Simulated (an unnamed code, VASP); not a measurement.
## Bi2Se3 in VASP and in the unnamed code

```xyz
5
Lattice="2.1789 1.3121 9.5780 -1.9641 1.2707 9.5366 0.0715 -2.2965 9.5214" Properties=species:S:1:pos:R:3 pbc="T T T"
Bi    0.1148    0.1148   11.4773
Bi    0.1716    0.1716   17.1587
Se    0.0000    0.0000    0.0000
Se    0.0606    0.0606    6.0622
Se    0.2257    0.2257   22.5738
```

Change from the starting cell: equal xy, yz and zx shear strains of +2 %.

Alike in both runs: task single point; functional PBE; k mesh 6 × 6 × 6; occupations fermi-dirac, width 0.03 eV; no spin polarisation.

|  | VASP | unnamed code |
| --- | --- | --- |
| version | VASP 6.6.1 | unnamed code |
| potentials or method | VASP PAW PBE potentials, release 64 (Bi_d, Se), cutoff 520 eV | all-electron LAPW, scalar-relativistic |

VASP gave:

```
pressure (GPa)                                                : 2.6
traceless stress, the component that is largest in VASP (GPa) : -1.18
rms of the force components (eV/Å)                            : 0.122
```

Problem. Estimate the unnamed code's values.

Solution. Pressure (GPa): 2.6; traceless stress, the component that is largest in VASP (GPa): -1.18; rms of the force components (eV/Å): 0.117.

Atom by atom the forces differ by 0.006 eV/Å (rms over components). The unnamed code ran all-electron here, and VASP with PAW potentials.

Spin-orbit coupling is off throughout.

Run times:

|  | VASP | unnamed code |
| --- | --- | --- |
| wall time | not given | 93 s |
| run on | 1 core | 2 threads |
| processor | virtual AMD Turin | Intel Xeon 6975P-C (Granite Rapids) |
| launch command | `mpirun -np 1 vasp_std > vasp.out` | `dft run input.yaml --threads 2 --pin off --max-ram 6144MiB --backend cpu --events-out ev --progress --plain --runs-dir out` |

Each run was timed once on a host shared with other jobs, which can slow it. A time includes anything else that the run computed. The unnamed code was a development build.
